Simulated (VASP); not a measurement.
Write the native input for VASP 6.6.1 that does the following.

```yaml
Task: single point
Functional: PBE
Potentials_or_basis: VASP PAW PBE potentials, release 64 (Ga_d, P)
Cutoff: 500 eV
k_mesh: 10 × 10 × 10
Occupations: gaussian, width 0.02 eV
Spin: no spin polarisation
Dipole_correction: no
Further_INCAR_settings: ALGO = Normal; EDIFF = 1e-06; NBANDS = 16
```

The structure of GaP lies in POSCAR:

```
GaP
1.0
    0.0000000000      2.7533028934      2.7533028934
    2.7533028934      0.0000000000      2.7533028934
    2.7533028934      2.7533028934      0.0000000000
Ga P
1 1
Direct
    0.0000000000      0.0000000000      0.0000000000
    0.2500000000      0.2500000000      0.2500000000
```

One way to write it, as run:

INCAR

```
SYSTEM = GaP
  ALGO = Normal
  EDIFF = 1E-6
  ENCUT = 500
  GGA = PE
  GGA_COMPAT = .FALSE.
  ISIF = 2
  ISMEAR = 0
  LASPH = .TRUE.
  LCHARG = .TRUE.
  LELF = .TRUE.
  LREAL = .FALSE.
  LVHAR = .TRUE.
  LWAVE = .FALSE.
  NBANDS = 16
  NELM = 120
  PREC = Accurate
  SIGMA = 0.02
```

KPOINTS

```
k-points
0
G
  10 10 10
  0 0 0
```

Potentials or basis: VASP PAW PBE potentials, release 64 (Ga_d, P).

Launch:

```bash
$ cat potpaw_PBE.64/Ga_d/POTCAR potpaw_PBE.64/P/POTCAR > POTCAR
$ mpirun -np 1 vasp_std > vasp.out
```

It gave:

```yaml
Pressure: -0.1 GPa
Band_gap_on_the_k_mesh: 1.57 eV
```

Wall time 40 s on 1 thread of Intel Xeon 8259CL, on a shared host, peak memory 0.17 GiB.
